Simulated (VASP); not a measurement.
# Ba3H8 (Fm-3m) in VASP: single point with PBE

Aim: the single point of Ba3H8 with PBE.

All numbers are computed with VASP 6.6.1; they aren't measurements. Logs are shortened: lines on timing, memory, paths and dates and some standing lists are left out, and cuts for length are marked.

### 1 The cell of the first run

It takes space group Fm-3m (No. 225, cubic). The conventional cell has a = 10.045 Å, b = 10.045 Å, c = 10.045 Å, α = 90.00°, β = 90.00°, γ = 90.00°. Within 4.4 Å of Ba (site symmetry -43m) lie 16 H at 3.33 to 4.12 Å and 4 Ba at 4.35 Å. Ba (site symmetry m-3m) has 8 Ba at 4.35 Å and 48 H at 4.51 to 5.67 Å within 5.7 Å. Within 1.7 Å of H (site symmetry 3m) lie 6 H at 1.18 to 1.66 Å.

### 2 Single point, PBE

Contents of INCAR:

```
PREC     = Accurate       # precision mode
ENCUT    = 500            # plane-wave cutoff, eV
EDIFF    = 1E-6           # SCF threshold, eV
ISMEAR   = -1             # smearing method
SIGMA    = 0.1            # smearing width, eV
LREAL    = F              # projectors in reciprocal space
LASPH    = T              # aspherical terms in the spheres
NELM     = 120            # most SCF steps
ALGO     = Normal         # electronic algorithm
ISIF     = 2              # what is computed and relaxed
LWAVE    = F              # write WAVECAR
LCHARG   = T              # write CHGCAR
GGA      = PE             # functional
LELF     = T              # ELF
LVHAR    = T            
NBANDS   = 30             # bands
GGA_COMPAT= F
```

Contents of KPOINTS:

```
regular mesh
0
Gamma
  8 8 8
```

Contents of POSCAR:

```
Ba3H8
1.0
    0.0000000000      5.0226895405      5.0226895405
    5.0226895405      0.0000000000      5.0226895405
    5.0226895405      5.0226895405      0.0000000000
Ba H
3 8
Direct
    0.2500000000      0.2500000000      0.2500000000
    0.7500000000      0.7500000000      0.7500000000
    0.0000000000      0.0000000000      0.0000000000
    0.4414550415      0.4414550415      0.4414550415
    0.4414550415      0.4414550415      0.6756348756
    0.4414550415      0.6756348756      0.4414550415
    0.6756348756      0.4414550415      0.4414550415
    0.5585449585      0.5585449585      0.3243651244
    0.5585449585      0.5585449585      0.5585449585
    0.5585449585      0.3243651244      0.5585449585
    0.3243651244      0.5585449585      0.5585449585
```

Potentials or basis: VASP PAW PBE potentials, release 64 (Ba_sv, H).

Started as:

```sh
$ cat potpaw_PBE.64/Ba_sv/POTCAR potpaw_PBE.64/H/POTCAR > POTCAR
$ mpirun -np 1 vasp_std > vasp.out
```

OUTCAR:

```text
PREC = Accurate
   ENCUT = 500
   EDIFF = 1E-6
   ISMEAR = -1
   LREAL = F
   LASPH = T
   NELM = 120
   ISIF = 2
   GGA = PE

 ion  position               nearest neighbor table
   1  0.250  0.250  0.250-   3 4.35   3 4.35   3 4.35   3 4.35
   2  0.750  0.750  0.750-   3 4.35   3 4.35   3 4.35   3 4.35
   3  0.000  0.000  0.000-   2 4.35   2 4.35   2 4.35   1 4.35   2 4.35   1 4.35   1 4.35   1 4.35

   4  0.441  0.441  0.441-
   5  0.441  0.441  0.676-
   6  0.441  0.676  0.441-
   7  0.676  0.441  0.441-
   8  0.559  0.559  0.324-
   9  0.559  0.559  0.559-
  10  0.559  0.324  0.559-
  11  0.324  0.559  0.559-

  LATTYP: Found a face centered cubic cell.
 ALAT       =    10.0453790810

  Lattice vectors:

 A1 = (   0.0000000000,   5.0226895405,   5.0226895405)
 A2 = (   5.0226895405,   0.0000000000,   5.0226895405)
 A3 = (   5.0226895405,   5.0226895405,   0.0000000000)

Analysis of symmetry for initial positions (statically):
=====================================================================
 Subroutine PRICEL returns:
 Original cell was already a primitive cell.

 Routine SETGRP: Setting up the symmetry group for a
 face centered cubic supercell.

 Subroutine GETGRP returns: Found 48 space group operations
 (whereof 48 operations were pure point group operations)
 out of a pool of 48 trial point group operations.

The static configuration has the point symmetry O_h .

Analysis of symmetry for dynamics (positions and initial velocities):
=====================================================================
 Subroutine PRICEL returns:
 Original cell was already a primitive cell.

 Routine SETGRP: Setting up the symmetry group for a
 face centered cubic supercell.

 Subroutine GETGRP returns: Found 48 space group operations
 (whereof 48 operations were pure point group operations)
 out of a pool of 48 trial point group operations.

The dynamic configuration has the point symmetry O_h .

 Subroutine INISYM returns: Found 48 space group operations
 (whereof 48 operations are pure point group operations),
 and found     1 'primitive' translations

----------------------------------------------------------------------------------------

                                     Primitive cell

  volume of cell :     253.4189

  direct lattice vectors                    reciprocal lattice vectors
     0.000000000  5.022689541  5.022689541    -0.099548259  0.099548259  0.099548259
     5.022689541  0.000000000  5.022689541     0.099548259 -0.099548259  0.099548259
     5.022689541  5.022689541  0.000000000     0.099548259  0.099548259 -0.099548259

  length of vectors
     7.103155668  7.103155668  7.103155668     0.172422643  0.172422643  0.172422643

  position of ions in fractional coordinates (direct lattice)
     0.250000000  0.250000000  0.250000000
     0.750000000  0.750000000  0.750000000
     0.000000000  0.000000000  0.000000000
     0.441455041  0.441455041  0.441455041
     0.441455041  0.441455041  0.675634876
     0.441455041  0.675634876  0.441455041
     0.675634876  0.441455041  0.441455041
     0.558544959  0.558544959  0.324365124
     0.558544959  0.558544959  0.558544959
     0.558544959  0.324365124  0.558544959
     0.324365124  0.558544959  0.558544959

  ion indices of the primitive-cell ions
   primitive index   ion index
                 1           1
                 2           2
                 3           3
                 4           4
                 5           5
                 6           6
                 7           7
                 8           8
                 9           9
                10          10
                11          11

----------------------------------------------------------------------------------------

 KPOINTS: regular mesh

Automatic generation of k-mesh.
 Grid dimensions read from file:
 generate k-points for:    8    8    8

 Generating k-lattice:

  Cartesian coordinates                     Fractional coordinates (reciprocal lattice)
    -0.012443532  0.012443532  0.012443532     0.125000000  0.000000000  0.000000000
     0.012443532 -0.012443532  0.012443532     0.000000000  0.125000000  0.000000000
     0.012443532  0.012443532 -0.012443532     0.000000000  0.000000000  0.125000000

  Length of vectors
     0.021552830  0.021552830  0.021552830

  Shift w.r.t. Gamma in fractional coordinates (k-lattice)
     0.000000000  0.000000000  0.000000000

 Subroutine IBZKPT returns following result:
 ===========================================

 Found     29 irreducible k-points:

 Following reciprocal coordinates:
            Coordinates               Weight
  0.000000  0.000000  0.000000      1.000000
  0.125000  0.000000  0.000000      8.000000
  0.250000  0.000000  0.000000      8.000000
  0.375000  0.000000  0.000000      8.000000
  0.500000  0.000000  0.000000      4.000000
  0.125000  0.125000  0.000000      6.000000
[... 16 lines left out ...]
  0.500000  0.250000  0.125000     48.000000
 -0.375000  0.250000  0.125000     24.000000
 [... further k-points ...]
   k-points           NKPTS =     29   k-points in BZ     NKDIM =     29   number of bands    NBANDS=     30
   number of dos      NEDOS =    301   number of ions     NIONS =     11
   total plane-waves  NPLWV = 157464
   dimension x,y,z NGX =    54 NGY =   54 NGZ =   54
   dimension x,y,z NGXF=   108 NGYF=  108 NGZF=  108
   ions per type =               3   8
   NGX,Y,Z   is equivalent  to a cutoff of  12.64, 12.64, 12.64 a.u.
   NGXF,Y,Z  is equivalent  to a cutoff of  25.28, 25.28, 25.28 a.u.
 SYSTEM =  unknown system
   PREC   = accura    normal or accurate (medium, high low for compatibility)
   ISTART =      0    job   : 0-new  1-cont  2-samecut
   ICHARG =      2    charge: 1-file 2-atom 10-const
   ISPIN  =      1    spin polarized calculation?
   LNONCOLLINEAR =      F non collinear calculations
   LSORBIT =      F    spin-orbit coupling
   LASPH  =      T    aspherical Exc in radial PAW
   ENCUT  =  500.0 eV  36.75 Ry    6.06 a.u.  12.95 12.95 12.95*2*pi/ulx,y,z
   NELM   =    120;   NELMIN=  2; NELMDL= -5     # of ELM steps
   EDIFF  = 0.1E-05   stopping-criterion for ELM
   LREAL  =      F    real-space projection
   EDIFFG = 0.1E-04   stopping-criterion for IOM
   NSW    =      0    number of steps for IOM
   IBRION =     -1    ionic relax: 0-MD 1-quasi-New 2-CG
   NFREE  =      0    steps in history (QN), initial steepest desc. (CG)
   ISIF   =      2    stress and relaxation
   ISYM   =      2    0-nonsym 1-usesym 2-fastsym
   POTIM  = 0.5000    time-step for ionic-motion
   TEBEG  =    0.0;   TEEND  =   0.0 temperature during run
   PSTRESS=    0.0 pullay stress
   NELECT =      38.0000    total number of electrons
   NUPDOWN=      -1.0000    fix difference up-down
   EMIN   =  10.00;   EMAX   =-10.00  energy-range for DOS
   EFERMI =   0.00;   METHOD = LEGACY
   ISMEAR =    -1;   SIGMA  =   0.10  broadening in eV -4-tet -1-fermi 0-gaus
   EFERMI_NEDOS =   21; number of points for ismear=-14 and -15
   IALGO  =     38    algorithm
   IMIX   =      4    mixing-type and parameters
     AMIX     =   0.40;   BMIX     =  1.00
     AMIX_MAG =   1.60;   BMIX_MAG =  1.00
  volume/ion in A,a.u.               =      23.04       155.47
  Fermi-wavevector in a.u.,A,eV,Ry     =   0.869741  1.643571 10.292107  0.756449
  Thomas-Fermi vector in A             =   1.988606
   LORBIT       =      0    0 simple, 1 ext, 2 COOP (PROOUT), +10 PAW based schemes
   GGA     = PE    functional components
   LHFCALC =     F    Hartree Fock is set to
   AEXX    =    0.0000 exact exchange contribution
   IVDW    =     0    specifies the selected vdW correction
   LEPSILON=     F    determine dielectric tensor
   LRPA    =     F    only Hartree local field effects (RPA)
 non-spin polarized calculation
  energy-cutoff  :      500.00
  volume of cell :      253.42
 maximum number of plane-waves:      6476
 NGX is ok and might be reduce to    54

 number of electron      38.0000000 magnetization

 Free energy of the ion-electron system (eV)
  ---------------------------------------------------
  ext. energy  EPLUGINS =         0.00000000
  ---------------------------------------------------
  free energy    TOTEN  =       -25.55488655 eV

  energy without entropy =      -25.33871510  energy(sigma->0) =      -25.44680083

 E-fermi :   1.4202     XC(G=0):  -7.2126

 val. band max:        1.4185397643   @ k =  -0.3750   0.1250   0.0000
 cond. band min:       1.4381034782   @ k =   0.5000   0.1250   0.0000
 fundamental gap:      0.0195637139
 Fermi energy:         1.4202182767

 k-point     1 :       0.0000    0.0000    0.0000
  band No.  band energies     occupation
      1     -27.9047      2.00000
      2     -27.8845      2.00000
      3     -27.8376      2.00000
      4     -13.1381      2.00000
      5     -13.1381      2.00000
      6     -13.1381      2.00000
[... 22 lines left out ...]
     29       4.5232      0.00000
     30       4.5232      0.00000

 k-point     2 :       0.1250    0.0000    0.0000
  band No.  band energies     occupation
      1     -27.9034      2.00000
      2     -27.8848      2.00000
      3     -27.8386      2.00000
      4     -13.1504      2.00000
      5     -13.1463      2.00000
      6     -13.1463      2.00000
[... 22 lines left out ...]
     29       4.4615      0.00000
     30       4.4615      0.00000

 k-point     3 :       0.2500    0.0000    0.0000
  band No.  band energies     occupation
      1     -27.8997      2.00000
      2     -27.8857      2.00000
      3     -27.8414      2.00000
      4     -13.1618      2.00000
      5     -13.1612      2.00000
      6     -13.1612      2.00000
[... 682 lines left out ...]
     29       3.7075      0.00000
     30       4.1037      0.00000

 k-point    24 :      -0.3750    0.2500    0.1250
  band No.  band energies     occupation
      1     -27.8906      2.00000
      2     -27.8885      2.00000
      3     -27.8478      2.00000
      4     -13.2229      2.00000
      5     -13.1701      2.00000
      6     -13.1679      2.00000
[... 22 lines left out ...]
     29       3.8057      0.00000
     30       3.8341      0.00000

 [... further k-points ...]

------------------------ aborting loop because EDIFF is reached ----------------------------------------

  FORCE on cell =-STRESS in cart. coord.  units (eV):
  Direction    XX          YY          ZZ          XY          YZ          ZX
  --------------------------------------------------------------------------------------
  -------------------------------------------------------------------------------------
  Total       -0.0077262     -0.0077262     -0.0077262      0.0000000      0.0000000     -0.0000000
  in kB       -0.0488468     -0.0488468     -0.0488468      0.0000000      0.0000000     -0.0000000
  external PRESSURE =      -0.0488468 kB  Pullay stress =       0.0000000 kB

 VOLUME and BASIS-vectors are now :
 -----------------------------------------------------------------------------
  energy-cutoff  :      500.00
  volume of cell :      253.42
      direct lattice vectors                 reciprocal lattice vectors
     0.000000000  5.022689541  5.022689541    -0.099548259  0.099548259  0.099548259
     5.022689541  0.000000000  5.022689541     0.099548259 -0.099548259  0.099548259
     5.022689541  5.022689541  0.000000000     0.099548259  0.099548259 -0.099548259

 POSITION                                       TOTAL-FORCE (eV/Angst)
 -----------------------------------------------------------------------------------
      2.51134      2.51134      2.51134        -0.000000     -0.000000      0.000000
      7.53403      7.53403      7.53403        -0.000000      0.000000      0.000000
      0.00000      0.00000      0.00000        -0.000000      0.000000      0.000000
      4.43458      4.43458      4.43458         0.010868      0.010868      0.010868
      5.61080      5.61080      4.43458        -0.010868     -0.010868      0.010868
      5.61080      4.43458      5.61080        -0.010868      0.010868     -0.010868
      4.43458      5.61080      5.61080         0.010868     -0.010868     -0.010868
      4.43458      4.43458      5.61080         0.010868      0.010868     -0.010868
      5.61080      5.61080      5.61080        -0.010868     -0.010868     -0.010868
      4.43458      5.61080      4.43458         0.010868     -0.010868      0.010868
      5.61080      4.43458      4.43458        -0.010868      0.010868      0.010868
 -----------------------------------------------------------------------------------
    total drift:                                0.000000      0.000000      0.000000

  FREE ENERGIE OF THE ION-ELECTRON SYSTEM (eV)
  ---------------------------------------------------
  free  energy   TOTEN  =       -25.5548865503 eV

  energy  without entropy=      -25.3387151002  energy(sigma->0) =      -25.44680083
```

Wall time 3.8 min (1 thread of Intel Xeon (Emerald Rapids), shared host); peak memory 0.5 GiB.

What came out:

```
Free energy            : -25.5549 eV
Pressure               : 0.0 GPa
Largest force          : 0.019 eV/Å
Band gap on the k mesh : zero (bands 19 and 20 overlap by 0.36 eV)
```

Forces in eV/Å, atoms in the order of the input:
```
Ba   0.000  0.000  0.000
Ba   0.000  0.000  0.000
Ba   0.000  0.000  0.000
H    0.011  0.011  0.011
H   -0.011 -0.011  0.011
H   -0.011  0.011 -0.011
H    0.011 -0.011 -0.011
H    0.011  0.011 -0.011
H   -0.011 -0.011 -0.011
H    0.011 -0.011  0.011
H   -0.011  0.011  0.011
```

Levels at points of the mesh, in eV from the Fermi level:
```csv
k point,band 15,band 16,band 17,band 18,band 19,band 20,band 21,band 22,band 23,band 24
"(0.00, 0.00, 0.00)",-5.67,-5.67,-2.30,-0.34,-0.34,0.37,0.37,0.37,0.94,0.94
"(0.50, 0.00, 0.00)",-5.67,-5.67,-0.93,-0.69,0.30,0.34,0.34,0.50,0.50,0.84
"(0.50, 0.50, 0.00)",-5.65,-5.65,-1.02,-0.83,-0.27,0.08,0.44,0.44,0.56,1.32
```

Caveat: spin-orbit coupling is left out, which moves the levels of the heavy elements.
